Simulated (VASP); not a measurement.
# Li8Nb7O24 (a cell with a defect) in VASP: notebook

Runs on Li8Nb7O24 (a cell with a defect). Level: PBE. Tasks: single point.

Program: VASP 6.6.1. These are calculated values, not measurements. Logs are shortened: lines on timing, memory, paths and dates and some standing lists are left out, and cuts for length are marked.

**1. The cell of the first run**

The cell holds a defect, 39 atoms: a = 5.550 Å, b = 11.101 Å, c = 11.101 Å, α = 55.75°, β = 55.75°, γ = 55.75°.

**2. Single point, PBE, collinear spin**

INCAR

```
SYSTEM = Li8Nb7O24
ALGO = Normal
EDIFF = 1E-6
ENCUT = 650
GGA = PE
GGA_COMPAT = .FALSE.
ISIF = 2
ISMEAR = -1
ISPIN = 2
LASPH = .TRUE.
LCHARG = .TRUE.
LELF = .TRUE.
LMAXMIX = 4
LORBIT = 11
LREAL = Auto
LVHAR = .TRUE.
LWAVE = .FALSE.
MAGMOM = 0 0 0 0 0 0 0 0 -0.01 0 0 0 0 0 0 0 0 0 0 0 0 0.01 0.24 0.02 0 0.01 0.65 0 0 0 0 0 0 0 0 0 0 0 0
NBANDS = 158
NELECT = 263.0
NELM = 200
NUPDOWN = 1.0
PREC = Accurate
SIGMA = 0.01
```

KPOINTS

```
k-points
0
G
  1 1 1
  0 0 0
```

POSCAR

```
Li8Nb7O24
1.0
    2.5949501400      1.4981951600      4.6722232500
   -5.1899002700      2.9963903200      9.3444465000
    0.0000000000     -5.9927806400      9.3444465000
Li Nb O
8 7 24
Direct
    0.6859442392      0.3474221094      0.3893856166
    0.2757739808      0.1150821208      0.0893697314
    0.6932998046      0.3354862973      0.8619628543
    0.1634621465      0.1294119511      0.6068189598
    0.7082721543      0.8634759230      0.3449254920
    0.2002334685      0.6223963273      0.1126171947
    0.8194733601      0.8845748996      0.8999850007
    0.2352980390      0.4579122055      0.7462554283
    0.9724699039      0.4939697836      0.5176990729
    0.5466374799      0.2309832449      0.2557246256
    0.9826042420      0.4916104130      1.0370866173
    0.9699629834      0.9933980060      0.5365901423
    0.5077986575      0.7343324532      0.2756375120
    1.0349682041      1.0021315662      0.9832668727
    0.5623778684      0.7246325233      0.7508163487
    0.2759747900      0.3236314250      0.4361062620
    0.6109833632      0.4657789626      0.1169680545
    0.8968124127      0.1603020198      0.2979459026
    0.4005862940      0.0705671478      0.3728830237
    0.7642993088      0.2064905957      0.0620609980
    0.1253180267      0.3966848925      0.1992453428
    0.2618479054      0.3397817235      0.9475225731
    0.6147720410      0.4728439211      0.5880179263
    0.9415210592      0.1387331484      0.8082867116
    0.4009522735      0.0308385807      0.9405832649
    0.8060255858      0.1812969725      0.5535801032
    0.0462136584      0.4090997955      0.6954086920
    0.2743455943      0.8358671482      0.4250393309
    0.6685765763      0.9586582827      0.1268749242
    0.8923545875      0.6668799942      0.3001067770
    0.3836637628      0.5701135245      0.3710462592
    0.7899178109      0.6968901416      0.0703921836
    0.1819689447      0.8954091788      0.1817412406
    0.2602365437      0.8187552042      0.9306596776
    0.6111332405      0.9563906876      0.6150633375
    0.8967193740      0.6468301683      0.8061730558
    0.3814861681      0.5760686005      0.8727734958
    0.7517346967      0.7114949930      0.5519484514
    0.1351224973      0.8887803047      0.6917100461
```

Potentials or basis: VASP PAW PBE potentials, release 64 (Li_sv, Nb_sv, O).

Run with:

```bash
$ cat potpaw_PBE.64/Li_sv/POTCAR potpaw_PBE.64/Nb_sv/POTCAR potpaw_PBE.64/O/POTCAR > POTCAR
$ mpirun -np 1 vasp_gam > vasp.out
```

OUTCAR:

```text
SYSTEM = Li8Nb7O24
   EDIFF = 1E-6
   ENCUT = 650
   GGA = PE
   ISIF = 2
   ISMEAR = -1
   ISPIN = 2
   LASPH = .TRUE.
   LORBIT = 11
   LREAL = Auto
   NELECT = 263.0
   NELM = 200
   NUPDOWN = 1.0
   PREC = Accurate

 ion  position               nearest neighbor table
   1  0.686  0.347  0.389-  26 1.84  31 2.03  16 2.17  18 2.24  21 2.26
   2  0.276  0.115  0.089-  25 1.95  29 1.97  22 2.05  18 2.16
   3  0.693  0.335  0.862-  20 1.98  27 1.99  22 2.00  24 2.04  37 2.25
   4  0.163  0.129  0.607-  24 1.88  16 2.05  26 2.07  35 2.13
   5  0.708  0.863  0.345-  38 2.00  19 2.02  30 2.05  29 2.12  28 2.19  13 2.81
   6  0.200  0.622  0.113-  30 1.92  17 1.95  34 2.01  32 2.18
   7  0.819  0.885  0.900-  32 1.88  25 1.91  39 1.96
   8  0.235  0.458  0.746-  27 1.83  23 1.86  22 1.89  36 2.02
   9  0.972  0.494  0.518-  23 1.78  27 1.82  16 1.96  38 2.16  30 2.18  31 2.24
  10  0.547  0.231  0.256-  19 1.83  18 1.87  20 1.88  16 2.13  21 2.18  17 2.28
  11  0.983  0.492  0.037-  22 1.86  17 1.86  21 1.87  32 2.06  37 2.23  36 2.29
  12  0.970  0.993  0.537-  26 1.82  35 1.86  39 1.87  28 2.05  19 2.33  18 2.34
  13  0.508  0.734  0.276-  31 1.83  28 1.93  30 1.95  33 1.98  32 2.03  29 2.44   5 2.81
  14  0.035  0.002  0.983-  24 1.81  29 1.87  34 1.92  25 1.98  33 2.22  20 2.26
  15  0.562  0.725  0.751-  37 1.84  36 1.86  38 1.89  34 2.12  39 2.22  35 2.22
  16  0.276  0.324  0.436-   9 1.96   4 2.05  10 2.13   1 2.17
  17  0.611  0.466  0.117-  11 1.86   6 1.95  10 2.28
  18  0.897  0.160  0.298-  10 1.87   2 2.16   1 2.24  12 2.34
  19  0.401  0.071  0.373-  10 1.83   5 2.02  12 2.33
  20  0.764  0.206  0.062-  10 1.88   3 1.98  14 2.26
  21  0.125  0.397  0.199-  11 1.87  10 2.18   1 2.26
  22  0.262  0.340  0.948-  11 1.86   8 1.89   3 2.00   2 2.05
  23  0.615  0.473  0.588-   9 1.78   8 1.86
  24  0.942  0.139  0.808-  14 1.81   4 1.88   3 2.04
  25  0.401  0.031  0.941-   7 1.91   2 1.95  14 1.98
  26  0.806  0.181  0.554-  12 1.82   1 1.84   4 2.07
  27  0.046  0.409  0.695-   9 1.82   8 1.83   3 1.99
  28  0.274  0.836  0.425-  13 1.93  12 2.05   5 2.19
  29  0.669  0.959  0.127-  14 1.87   2 1.97   5 2.12  13 2.44
  30  0.892  0.667  0.300-   6 1.92  13 1.95   5 2.05   9 2.18
  31  0.384  0.570  0.371-  13 1.83   1 2.03   9 2.24
  32  0.790  0.697  0.070-   7 1.88  13 2.03  11 2.06   6 2.18
  33  0.182  0.895  0.182-  13 1.98  14 2.22
  34  0.260  0.819  0.931-  14 1.92   6 2.01  15 2.12
  35  0.611  0.956  0.615-  12 1.86   4 2.13  15 2.22
  36  0.897  0.647  0.806-  15 1.86   8 2.02  11 2.29
  37  0.381  0.576  0.873-  15 1.84  11 2.23   3 2.25
  38  0.752  0.711  0.552-  15 1.89   5 2.00   9 2.16
  39  0.135  0.889  0.692-  12 1.87   7 1.96  15 2.22

  LATTYP: Found a base centered monoclinic cell.
 ALAT       =    15.1977748256
 B/A-ratio  =     0.6829815986
 C/A-ratio  =     0.3652177898
 COS(beta)  =    -0.0918250328

  Lattice vectors:

 A1 = (   7.7848504100,  -1.4981951600,  -4.6722232500)
 A2 = (   2.5949501400,   7.4909758000,  -4.6722232500)
 A3 = (   2.5949501400,   1.4981951600,   4.6722232500)

Analysis of symmetry for initial positions (statically):
=====================================================================
 Subroutine PRICEL returns:
 Original cell was already a primitive cell.

 Routine SETGRP: Setting up the symmetry group for a
 base centered monoclinic supercell.

 Subroutine GETGRP returns: Found  1 space group operations
 (whereof  1 operations were pure point group operations)
 out of a pool of  4 trial point group operations.

The static configuration has the point symmetry C_1 .

Analysis of symmetry for dynamics (positions and initial velocities):
=====================================================================
 Subroutine PRICEL returns:
 Original cell was already a primitive cell.

 Routine SETGRP: Setting up the symmetry group for a
 base centered monoclinic supercell.

 Subroutine GETGRP returns: Found  1 space group operations
 (whereof  1 operations were pure point group operations)
[... 49 lines left out ...]
  ---------------------------------------------------
  free energy    TOTEN  =      -280.94348157 eV

  energy without entropy =     -280.94348157  energy(sigma->0) =     -280.94348157

 E-fermi :   3.1712     XC(G=0): -10.4676

 val. band max:        2.8730046478   @ k =   0.0000   0.0000   0.0000
 cond. band min:       4.0872378907   @ k =   0.0000   0.0000   0.0000
 fundamental gap:      1.2142332429
 Fermi energy:         3.1711704737

 spin component 1

 k-point     1 :       0.0000    0.0000    0.0000
  band No.  band energies     occupation
      1     -51.5779      1.00000
      2     -51.5137      1.00000
      3     -51.5090      1.00000
      4     -51.5064      1.00000
      5     -51.2784      1.00000
      6     -51.1255      1.00000
[... 135 lines left out ...]
    142       7.4456      0.00000
    143       7.4817      0.00000
 Fermi energy:         3.1711704737

 spin component 2

 k-point     1 :       0.0000    0.0000    0.0000
  band No.  band energies     occupation
      1     -51.5779      1.00000
      2     -51.5148      1.00000
      3     -51.5127      1.00000
      4     -51.5081      1.00000
      5     -51.2795      1.00000
      6     -51.1258      1.00000
[... 135 lines left out ...]
    142       7.4702      0.00000
    143       7.4889      0.00000
 [bands above 143 left out]

------------------------ aborting loop because EDIFF is reached ----------------------------------------

  FORCE on cell =-STRESS in cart. coord.  units (eV):
  Direction    XX          YY          ZZ          XY          YZ          ZX
  --------------------------------------------------------------------------------------
  -------------------------------------------------------------------------------------
  Total       38.6774931     42.0690348     47.5818497     -3.0786115      1.5679026      1.7106157
  in kB      142.1466619    154.6111803    174.8717547    -11.3144445      5.7623207      6.2868167
  external PRESSURE =     157.2098656 kB  Pullay stress =       0.0000000 kB

 VOLUME and BASIS-vectors are now :
 -----------------------------------------------------------------------------
  energy-cutoff  :      650.00
  volume of cell :      435.95
      direct lattice vectors                 reciprocal lattice vectors
     2.594950140  1.498195160  4.672223250     0.192681930  0.111244964  0.071343623
    -5.189900270  2.996390320  9.344446500    -0.096340965  0.055622482  0.035671811
     0.000000000 -5.992780640  9.344446500     0.000000000 -0.111244964  0.035671811

 POSITION                                       TOTAL-FORCE (eV/Angst)
 -----------------------------------------------------------------------------------
     -0.02309     -0.26481     10.08994        -0.010368      0.016211     -0.003822
      0.11836      0.22242      3.19897        -0.006758     -0.004585      0.003212
      0.05794     -3.12161     14.42875        -0.000196     -0.002849     -0.003758
     -0.24746     -3.00387      7.64340         0.005714      0.011638     -0.006800
     -2.64342      1.58138     14.60105         0.002900     -0.001120     -0.002461
     -2.71058      1.49004      7.80383         0.003658      0.005846     -0.008317
[... 31 lines left out ...]
     -1.74187     -0.04954     15.31845         0.010644     -0.014462     -0.003009
     -4.26205     -1.27969     15.40013         0.012450      0.008428     -0.003417
 -----------------------------------------------------------------------------------
    total drift:                               -0.002300     -0.004696     -0.008776

  FREE ENERGIE OF THE ION-ELECTRON SYSTEM (eV)
  ---------------------------------------------------
  free  energy   TOTEN  =      -280.9434815733 eV

  energy  without entropy=     -280.9434815733  energy(sigma->0) =     -280.94348157

 total charge

# of ion       s       p       d       tot
------------------------------------------
    1        2.022   0.059   0.000   2.082
    2        2.020   0.054   0.000   2.074
    3        2.022   0.061   0.000   2.083
    4        2.022   0.057   0.000   2.079
    5        2.020   0.058   0.000   2.078
    6        2.024   0.061   0.000   2.086
[... 31 lines left out ...]
   38        1.566   3.521   0.000   5.087
   39        1.565   3.530   0.000   5.095
--------------------------------------------------
tot         69.419 127.610  15.872 212.902

 magnetization (x)

# of ion       s       p       d       tot
------------------------------------------
    1       -0.000   0.000   0.000   0.000
    2       -0.000  -0.001   0.000  -0.001
    3       -0.000  -0.000   0.000  -0.000
    4       -0.000  -0.000   0.000  -0.000
    5        0.000   0.000   0.000   0.001
    6       -0.000  -0.000   0.000  -0.000
[... 31 lines left out ...]
   38        0.000   0.003   0.000   0.003
   39        0.000   0.003   0.000   0.003
--------------------------------------------------
tot          0.016   0.834  -0.032   0.819
```

Run time: 13 min. Hardware: 1 thread of Oxide Virtual Turin-like, shared host; peak memory 1.2 GiB.

What came out:

```
Free energy                                           : -280.9435 eV
Largest force                                         : 0.074 eV/Å
Net moment                                            : 1.00 μB per cell
Site moments                                          : Li +0.00, -0.00 (each value once); Nb -0.00, -0.01, -0.02 (each value once); O +0.00, -0.00, +0.01, +0.47, +0.03, +0.30 (each value once) μB
Valence electrons inside the program's atomic spheres : Li 2.08, 2.07, 2.09, 2.12 (each value once); Nb 10.67, 10.61, 10.62, 10.66, 10.58, 10.68 (each value once); O 5.08, 5.09, 5.07, 4.97, 5.10, 5.01 (each value once)
```

Forces in eV/Å, atoms in the order of the input:
```
Li  -0.010  0.016 -0.004
Li  -0.007 -0.005  0.003
Li   0.000 -0.003 -0.004
Li   0.006  0.012 -0.007
Li   0.003 -0.001 -0.002
Li   0.004  0.006 -0.008
Li  -0.003  0.013  0.011
Li  -0.005  0.001  0.009
Nb   0.025  0.067  0.020
Nb  -0.039  0.006  0.012
Nb  -0.011  0.033  0.026
Nb   0.046  0.030 -0.009
Nb  -0.020  0.017  0.012
Nb   0.014 -0.027  0.017
Nb  -0.050  0.010 -0.003
O   -0.009  0.002 -0.002
O    0.015 -0.011 -0.007
O    0.005 -0.015  0.000
O   -0.003 -0.012 -0.003
O    0.015 -0.008 -0.009
O    0.012  0.002 -0.006
O    0.007 -0.019  0.004
O   -0.007 -0.010 -0.016
O   -0.007  0.004  0.000
O   -0.008 -0.003 -0.008
O    0.000 -0.009  0.015
O   -0.003 -0.007 -0.014
O   -0.005  0.002 -0.005
O    0.008  0.000 -0.005
O   -0.002 -0.020  0.001
O   -0.012 -0.015 -0.006
O    0.009 -0.027 -0.001
O    0.008  0.008 -0.006
O   -0.012  0.013  0.006
O    0.004 -0.011 -0.004
O    0.008 -0.019  0.003
O   -0.001 -0.016 -0.004
O    0.011 -0.014 -0.003
O    0.012  0.008 -0.003
```

Caveat: the k points lie up to 1.14 Å⁻¹ apart, too coarse for converged energies, forces and pressures; the cell carries a net charge on a neutralising background, which shifts energy and pressure; the cell is charged against a uniform background, so pressure and absolute levels hang on convention; the total moment is fixed, so each spin has its own Fermi level and the state may be an excited one.

[end of part 1 of 2]
